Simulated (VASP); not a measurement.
# InAs in VASP: a series of runs

Aim: see how the results for InAs move with the level of theory and the settings. Levels: LDA, PBE. Tasks: single point.

All numbers are computed with VASP 6.6.1; they aren't measurements. Logs are shortened: lines on timing, memory, paths and dates and some standing lists are left out, and cuts for length are marked.

## 1. The cell of the first run

The cell holds a slab with vacuum, 2 atoms: a = 4.316 Å, b = 4.316 Å, c = 24.600 Å, α = 90.00°, β = 90.00°, γ = 120.00°.

## 2. Single point, LDA

INCAR

```
ALGO = Normal
DIPOL = 0.5 0.5 0.333
EDIFF = 1E-6
ENCUT = 400
GGA = CA
GGA_COMPAT = False
IDIPOL = 3
ISIF = 2
ISMEAR = 0
LASPH = True
LCHARG = False
LDIPOL = True
LREAL = False
LWAVE = False
NBANDS = 16
NELM = 120
NELMDL = -8
PREC = Accurate
SIGMA = 0.01
```

KPOINTS

```
k-points
0
Gamma
  6 6 1
```

POSCAR

```
InAs
1.0
    4.3155702627      0.0000000000      0.0000000000
   -2.1577851313      3.7373934793      0.0000000000
    0.0000000000      0.0000000000     24.6000000000
In As
1 1
Direct
    0.3333333333      0.6666666667      0.3210444622
    0.6666666667      0.3333333333      0.3456222045
```

Potentials or basis: VASP PAW LDA potentials, release 64 (In_d, As).

The run is started by

```
$ cat potpaw_LDA.64/In_d/POTCAR potpaw_LDA.64/As/POTCAR > POTCAR
$ mpirun -np 1 vasp_std > vasp.out
```

OUTCAR:

```text
EDIFF = 1E-6
   ENCUT = 400
   GGA = CA
   ISIF = 2
   ISMEAR = 0
   LASPH = True
   LREAL = False
   NELM = 120
   NELMDL = -8
   PREC = Accurate

 ion  position               nearest neighbor table
   1  0.333  0.667  0.321-   2 2.56   2 2.56   2 2.56
   2  0.667  0.333  0.346-   1 2.56   1 2.56   1 2.56

  LATTYP: Found a hexagonal cell.
 ALAT       =     4.3155702627
 C/A-ratio  =     5.7002895336

  Lattice vectors:

 A1 = (   4.3155702627,   0.0000000000,   0.0000000000)
 A2 = (  -2.1577851313,   3.7373934793,   0.0000000000)
 A3 = (   0.0000000000,   0.0000000000,  24.6000000000)

Analysis of symmetry for initial positions (statically):
=====================================================================
 Subroutine PRICEL returns:
 Original cell was already a primitive cell.

 Routine SETGRP: Setting up the symmetry group for a
 hexagonal supercell.

 Subroutine GETGRP returns: Found  6 space group operations
 (whereof  6 operations were pure point group operations)
 out of a pool of 24 trial point group operations.

The static configuration has the point symmetry C_3v.

Analysis of symmetry for dynamics (positions and initial velocities):
=====================================================================
 Subroutine PRICEL returns:
 Original cell was already a primitive cell.

 Routine SETGRP: Setting up the symmetry group for a
 hexagonal supercell.

 Subroutine GETGRP returns: Found  6 space group operations
 (whereof  6 operations were pure point group operations)
 out of a pool of 24 trial point group operations.

The dynamic configuration has the point symmetry C_3v.

 Subroutine INISYM returns: Found  6 space group operations
 (whereof  6 operations are pure point group operations),
 and found     1 'primitive' translations

----------------------------------------------------------------------------------------

                                     Primitive cell

  volume of cell :     396.7730

  direct lattice vectors                    reciprocal lattice vectors
     4.315570263  0.000000000  0.000000000     0.231719087  0.133783077  0.000000000
    -2.157785131  3.737393479  0.000000000     0.000000000  0.267566154  0.000000000
     0.000000000  0.000000000 24.600000000     0.000000000  0.000000000  0.040650407

  length of vectors
     4.315570263  4.315570263 24.600000000     0.267566154  0.267566154  0.040650407

  position of ions in fractional coordinates (direct lattice)
     0.333333333  0.666666667  0.321044462
     0.666666667  0.333333333  0.345622205

  ion indices of the primitive-cell ions
   primitive index   ion index
                 1           1
                 2           2

----------------------------------------------------------------------------------------

 KPOINTS: k-points

Automatic generation of k-mesh.
 Grid dimensions read from file:
 generate k-points for:    6    6    1

 Generating k-lattice:

  Cartesian coordinates                     Fractional coordinates (reciprocal lattice)
     0.038619848  0.022297180  0.000000000     0.166666667  0.000000000  0.000000000
     0.000000000  0.044594359  0.000000000     0.000000000  0.166666667  0.000000000
     0.000000000  0.000000000  0.040650407     0.000000000  0.000000000  1.000000000

  Length of vectors
     0.044594359  0.044594359  0.040650407

  Shift w.r.t. Gamma in fractional coordinates (k-lattice)
     0.000000000  0.000000000  0.000000000

 Subroutine IBZKPT returns following result:
 ===========================================

 Found      7 irreducible k-points:

 Following reciprocal coordinates:
            Coordinates               Weight
  0.000000  0.000000  0.000000      1.000000
  0.166667  0.000000  0.000000      6.000000
  0.333333 -0.000000  0.000000      6.000000
  0.500000  0.000000  0.000000      3.000000
  0.166667  0.166667  0.000000      6.000000
  0.333333  0.166667  0.000000     12.000000
  0.333333  0.333333  0.000000      2.000000
   k-points           NKPTS =      7   k-points in BZ     NKDIM =      7   number of bands    NBANDS=     16
   number of dos      NEDOS =    301   number of ions     NIONS =      2
   total plane-waves  NPLWV = 125440
   dimension x,y,z NGX =    28 NGY =   28 NGZ =  160
   dimension x,y,z NGXF=    56 NGYF=   56 NGZF=  320
   ions per type =               1   1
   NGX,Y,Z   is equivalent  to a cutoff of  10.79, 10.79, 10.81 a.u.
   NGXF,Y,Z  is equivalent  to a cutoff of  21.57, 21.57, 21.63 a.u.
 SYSTEM =  unknown system
   PREC   = accura    normal or accurate (medium, high low for compatibility)
   ISTART =      0    job   : 0-new  1-cont  2-samecut
   ICHARG =      2    charge: 1-file 2-atom 10-const
   ISPIN  =      1    spin polarized calculation?
   LNONCOLLINEAR =      F non collinear calculations
   LSORBIT =      F    spin-orbit coupling
   LASPH  =      T    aspherical Exc in radial PAW
   ENCUT  =  400.0 eV  29.40 Ry    5.42 a.u.   7.04  7.04 40.12*2*pi/ulx,y,z
   NELM   =    120;   NELMIN=  2; NELMDL= -8     # of ELM steps
   EDIFF  = 0.1E-05   stopping-criterion for ELM
   LREAL  =      F    real-space projection
   EDIFFG = 0.1E-04   stopping-criterion for IOM
   NSW    =      0    number of steps for IOM
   IBRION =     -1    ionic relax: 0-MD 1-quasi-New 2-CG
   NFREE  =      0    steps in history (QN), initial steepest desc. (CG)
   ISIF   =      2    stress and relaxation
   ISYM   =      2    0-nonsym 1-usesym 2-fastsym
   POTIM  = 0.5000    time-step for ionic-motion
   TEBEG  =    0.0;   TEEND  =   0.0 temperature during run
   PSTRESS=    0.0 pullay stress
   NELECT =      18.0000    total number of electrons
   NUPDOWN=      -1.0000    fix difference up-down
   EMIN   =  10.00;   EMAX   =-10.00  energy-range for DOS
   EFERMI =   0.00;   METHOD = LEGACY
   ISMEAR =     0;   SIGMA  =   0.01  broadening in eV -4-tet -1-fermi 0-gaus
   EFERMI_NEDOS =   21; number of points for ismear=-14 and -15
   IALGO  =     38    algorithm
   IMIX   =      4    mixing-type and parameters
     AMIX     =   0.40;   BMIX     =  1.00
     AMIX_MAG =   1.60;   BMIX_MAG =  1.00
  volume/ion in A,a.u.               =     198.39      1338.78
  Fermi-wavevector in a.u.,A,eV,Ry     =   0.583873  1.103360  4.638328  0.340908
  Thomas-Fermi vector in A             =   1.629345
   LORBIT       =      0    0 simple, 1 ext, 2 COOP (PROOUT), +10 PAW based schemes
   GGA     = CA    functional components
   LHFCALC =     F    Hartree Fock is set to
   AEXX    =    0.0000 exact exchange contribution
   IVDW    =     0    specifies the selected vdW correction
   LEPSILON=     F    determine dielectric tensor
   LRPA    =     F    only Hartree local field effects (RPA)
 non-spin polarized calculation
 Gauss-broadening in eV      SIGMA  =   0.01
  energy-cutoff  :      400.00
  volume of cell :      396.77
 maximum number of plane-waves:      7241
   NGX = 15   NGY = 15   NGZ = 81

 number of electron      17.9999993 magnetization

 dipolmoment           0.000000      0.000000      0.071451 electrons x Angstroem

 Free energy of the ion-electron system (eV)
  ---------------------------------------------------
  ext. energy  EPLUGINS =         0.00000000
  ---------------------------------------------------
  free energy    TOTEN  =        -7.93146248 eV

  energy without entropy =       -7.93146248  energy(sigma->0) =       -7.93146248

 E-fermi :  -3.9663     XC(G=0):  -1.8476

 val. band max:       -4.0143195205   @ k =   0.3333   0.3333   0.0000
 cond. band min:      -3.3745350827   @ k =   0.0000   0.0000   0.0000
 fundamental gap:      0.6397844377
 Fermi energy:        -3.9662904242

 k-point     1 :       0.0000    0.0000    0.0000
  band No.  band energies     occupation
      1     -18.1147      2.00000
      2     -17.9994      2.00000
      3     -17.9994      2.00000
      4     -17.9079      2.00000
      5     -17.9079      2.00000
      6     -14.5538      2.00000
[... 8 lines left out ...]
     15       1.2738      0.00000
     16       1.6308      0.00000

 k-point     2 :       0.1667    0.0000    0.0000
  band No.  band energies     occupation
      1     -18.1141      2.00000
      2     -18.0037      2.00000
      3     -17.9900      2.00000
      4     -17.9119      2.00000
      5     -17.9024      2.00000
      6     -14.3402      2.00000
[... 8 lines left out ...]
     15       1.7432      0.00000
     16       1.7525      0.00000

 k-point     3 :       0.3333   -0.0000    0.0000
  band No.  band energies     occupation
      1     -18.1266      2.00000
      2     -17.9999      2.00000
      3     -17.9764      2.00000
      4     -17.9191      2.00000
      5     -17.8858      2.00000
      6     -13.8032      2.00000
[... 8 lines left out ...]
     15       2.8410      0.00000
     16       3.1839      0.00000

 k-point     4 :       0.5000    0.0000    0.0000
  band No.  band energies     occupation
      1     -18.1376      2.00000
      2     -17.9942      2.00000
      3     -17.9720      2.00000
      4     -17.9219      2.00000
      5     -17.8749      2.00000
      6     -13.4359      2.00000
[... 8 lines left out ...]
     15       3.6405      0.00000
     16       3.7148      0.00000

 k-point     5 :       0.1667    0.1667    0.0000
  band No.  band energies     occupation
      1     -18.1187      2.00000
      2     -18.0050      2.00000
      3     -17.9791      2.00000
      4     -17.9165      2.00000
      5     -17.8924      2.00000
      6     -13.9578      2.00000
[... 8 lines left out ...]
     15       2.2006      0.00000
     16       2.7965      0.00000

 k-point     6 :       0.3333    0.1667    0.0000
  band No.  band energies     occupation
      1     -18.1280      2.00000
      2     -17.9979      2.00000
      3     -17.9746      2.00000
      4     -17.9195      2.00000
      5     -17.8815      2.00000
      6     -13.4488      2.00000
[... 8 lines left out ...]
     15       3.2162      0.00000
     16       3.4301      0.00000

 k-point     7 :       0.3333    0.3333    0.0000
  band No.  band energies     occupation
      1     -18.1235      2.00000
      2     -17.9968      2.00000
      3     -17.9764      2.00000
      4     -17.9174      2.00000
      5     -17.8849      2.00000
      6     -13.2417      2.00000
[... 8 lines left out ...]
     15       3.5916      0.00000
     16       3.6100      0.00000

------------------------ aborting loop because EDIFF is reached ----------------------------------------

 vacuum level on the upper side and lower side of the slab       (xc-potential included)         0.384        -0.397

  FORCE on cell =-STRESS in cart. coord.  units (eV):
  Direction    XX          YY          ZZ          XY          YZ          ZX
  --------------------------------------------------------------------------------------
  -------------------------------------------------------------------------------------
  Total       -0.8385384     -0.8385384     -0.0400711     -0.0000000      0.0000000      0.0000000
  in kB       -3.3860347     -3.3860347     -0.1618078     -0.0000000      0.0000000      0.0000000
  external PRESSURE =      -2.3112924 kB  Pullay stress =       0.0000000 kB

 VOLUME and BASIS-vectors are now :
 -----------------------------------------------------------------------------
  energy-cutoff  :      400.00
  volume of cell :      396.77
      direct lattice vectors                 reciprocal lattice vectors
     4.315570263  0.000000000  0.000000000     0.231719087  0.133783077  0.000000000
    -2.157785131  3.737393479  0.000000000     0.000000000  0.267566154  0.000000000
     0.000000000  0.000000000 24.600000000     0.000000000  0.000000000  0.040650407

 POSITION                                       TOTAL-FORCE (eV/Angst)
 -----------------------------------------------------------------------------------
     -0.00000      2.49160      7.89769         0.000000     -0.000000      0.034898
      2.15779      1.24580      8.50231        -0.000000      0.000000     -0.034898
 -----------------------------------------------------------------------------------
    total drift:                                0.000001     -0.000001     -0.000283

  FREE ENERGIE OF THE ION-ELECTRON SYSTEM (eV)
  ---------------------------------------------------
  free  energy   TOTEN  =        -7.9314624814 eV

  energy  without entropy=       -7.9314624814  energy(sigma->0) =       -7.93146248

 vacuum level on the upper side and lower side of the slab         1.676         0.873
```

Wall time 51 s (1 thread of Intel Xeon 8481C, shared host); peak memory 0.28 GiB.

Results:

- Free energy: -7.9315 eV
- Largest force: 0.035 eV/Å
- Band gap on the k mesh: 0.64 eV (least direct gap 0.70 eV)

Forces on the atoms (eV/Å):
```
In   0.000  0.000  0.035
As   0.000  0.000 -0.035
```

Levels at points of the mesh, in eV from the valence-band top:
| k point | band 7 | band 8 | band 9 | band 10 | band 11 | band 12 |
| --- | --- | --- | --- | --- | --- | --- |
| (0.00, 0.00, 0.00) | -2.24 | -0.06 | -0.06 | 0.64 | 3.38 | 4.92 |
| (0.50, 0.00, 0.00) | -5.20 | -1.36 | -0.43 | 1.72 | 2.58 | 5.94 |

Caveat: semilocal functionals underestimate gaps, and a narrow one can read as zero; spin-orbit coupling is left out, which moves the levels of the heavy elements.

(Part 1 of 2 ends here.)
